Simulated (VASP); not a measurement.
Ga3As2N, 6 atoms in the cell. It takes space group I-4m2 (No. 119, tetragonal). Conventional cell: a = 3.795 Å, b = 3.795 Å, c = 15.925 Å, α = 90.00°, β = 90.00°, γ = 90.00°. Within 2.8 Å of Ga (site symmetry 2mm) lie 2 N at 2.13 Å and 2 As at 2.43 Å. Ga (site symmetry -4m2) has 4 As at 2.42 Å within 3.2 Å. As (site symmetry 2mm) has 4 Ga at 2.42 to 2.43 Å within 3.2 Å. Within 2.8 Å of N (site symmetry -4m2) lie 4 Ga at 2.13 Å. 

- Program: VASP 6.6.1
- Task: single point
- Functional: PBE
- Potentials or basis: VASP PAW PBE potentials, release 64 (Ga_d, As, N)
- Cutoff: 520 eV
- k mesh: 14 × 14 × 14
- Occupations: gaussian, width 0.1 eV
- Spin: no spin polarisation
- Dipole correction: no
- Further INCAR settings: ALGO = Normal; EDIFF = 1e-06; NBANDS = 36

Potentials or basis: VASP PAW PBE potentials, release 64 (Ga_d, As, N).

Run with:

```console
$ cat potpaw_PBE.64/Ga_d/POTCAR potpaw_PBE.64/As/POTCAR potpaw_PBE.64/N/POTCAR > POTCAR
$ mpirun -np 1 vasp_std > vasp.out
```

Hardware: 1 thread of Intel Xeon 8259CL, with other jobs on the host.

How long does it take, and how much memory?

It took 2.2 h on 1 thread of Intel Xeon 8259CL, on a shared host, peak memory 1.2 GiB. Counts: scf iterations 15, k points 244.
